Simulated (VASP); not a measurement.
A run of VASP 6.6.1:

INCAR

```
ALGO = Normal ; EDIFF = 1E-7
ENCUT = 520 ; GGA = PE
ISIF = 2 ; ISMEAR = -1
LASPH = True ; LCHARG = True
LELF = True ; LREAL = False
LVHAR = True ; LWAVE = False
NBANDS = 12 ; NELM = 100
PREC = Accurate ; SIGMA = 0.08
```

KPOINTS

```
k-points
0
Gamma
  13 13 13
```

Contents of POSCAR:

```
La
1.0
   -2.1144866557      2.1144866557      2.1144866557
    2.1144866557     -2.1144866557      2.1144866557
    2.1144866557      2.1144866557     -2.1144866557
La
1
Direct
    0.0000000000      0.0000000000      0.0000000000
```

Potentials or basis: VASP PAW PBE potentials, release 64 (La).

Launch:

```sh
$ cat potpaw_PBE.64/La/POTCAR > POTCAR
$ mpirun -np 1 vasp_std > vasp.out
```

Hardware: 1 thread of Oxide Virtual Turin-like Processor, with other jobs on the host.

Question: How long does it take, and how much memory?

Answer: It took 100 s on 1 thread of Oxide Virtual Turin-like Processor, on a shared host, peak memory 0.16 GiB. Counts: scf iterations 21, k points 84.
